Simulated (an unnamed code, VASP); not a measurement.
CuI in VASP and in the unnamed code

```
CELL_PARAMETERS angstrom
0.00000 3.01204 3.01204
3.01204 0.00000 3.01204
3.01204 3.01204 0.00000
ATOMIC_POSITIONS crystal
Cu 0.25000 0.25000 0.25000
I 0.00000 0.00000 0.00000
```

Alike in both runs: task single point; functional PBE-based screened hybrid with a share of 0.35 of exact exchange and HFSCREEN = 0.1; k mesh 4 × 4 × 4; no spin polarisation.

|  | VASP | unnamed code |
| --- | --- | --- |
| version | VASP 6.6.1 | unnamed code |
| potentials or method | VASP PAW PBE potentials, release 64 (Cu, I) | plane waves |
| plane-wave cutoff (eV) | 520 | 420 |
| occupations | gaussian, width 0.01 eV | fixed |
| valence electrons in the cell | 18 | 36 |

|  | VASP | unnamed code | unnamed code less VASP |
| --- | --- | --- | --- |
| gap on the k mesh at the Fermi level (eV) | 3.70 | 3.75 | +0.058 |
| pressure (GPa) | 1.3 | 1.7 | +0.41 |

VASP's potentials were made for PBE, not for PBE-based screened hybrid. VASP's potentials hold 18 valence electrons a cell and the unnamed code's 36, so a difference there can come from the potentials and not from the codes. The unnamed code's warnings: stress exchange threshold loose, stress scf threshold loose.

The k mesh is coarse, so the values compare programs but aren't converged. Neither program's run includes spin-orbit coupling.

Time and hardware:

|  | VASP | unnamed code |
| --- | --- | --- |
| wall time | not given | 14 s |
| run on | 1 core | 4 threads |
| processor | Intel Xeon Platinum 8259CL (Skylake/Cascade Lake) | Arm Neoverse N1 |
| launch command | `mpirun -np 1 vasp_std > vasp.out` | `dft run input.yaml --threads 4 --pin off --max-ram 3686MiB --backend cpu --events-out ev --progress --plain --runs-dir out` |

Each run was timed once on a shared host, so it is rough. A time includes anything else that the run computed. The unnamed code was a development build.
